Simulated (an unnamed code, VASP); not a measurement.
**SnO2: VASP beside the unnamed code**

```
CELL_PARAMETERS angstrom
4.76022 0.00000 0.00000
0.00000 4.76022 0.00000
0.00000 0.00000 3.20057
ATOMIC_POSITIONS crystal
Sn 0.97899 0.00000 0.96876
Sn 0.50000 0.50000 0.50000
O 0.30589 0.30589 0.00000
O 0.19411 0.80589 0.50000
O 0.69411 0.69411 0.00000
O 0.80589 0.19411 0.50000
```

Alike in both runs: task single point; functional r2SCAN; k mesh 6 × 6 × 8; occupations gaussian, width 0.05 eV; no spin polarisation.

```csv
,VASP,unnamed code
version,VASP 6.6.1,unnamed code
potentials or method,"VASP PAW PBE potentials, release 64 (Sn_d, O)","scalar-relativistic, plane waves, PAW"
plane-wave cutoff (eV),520,500
valence electrons in the cell,52,52
```

```tsv
	VASP	unnamed code	unnamed code less VASP
gap on the k mesh at the Fermi level (eV)	1.68	1.66	-0.023
least direct gap on the mesh (eV)	1.68	1.66	-0.023
pressure (GPa)	2.6	1.4	-1.13
traceless stress, the component that is largest in VASP (GPa)	-1.67	-1.63	+0.045
rms of the force components (eV/Å)	0.947	0.918	-0.0283
```

VASP's potentials were made for PBE, not for r2SCAN. Atom by atom the forces differ by 0.034 eV/Å (rms over components).

Run times:

|  | VASP | unnamed code |
| --- | --- | --- |
| wall time | not given | 36 s |
| run on | 1 core | 2 threads |
| processor | Intel Xeon 8259CL | Arm Neoverse V2 |
| launch command | `mpirun -np 1 vasp_std > vasp.out` | `dft run input.yaml --threads 2 --pin off --max-ram 5120MiB --backend cpu --events-out ev --progress --plain --runs-dir out` |

Each run was timed once on a shared host, so it is rough. A run may also have computed things that aren't shown. The unnamed code was a development build.
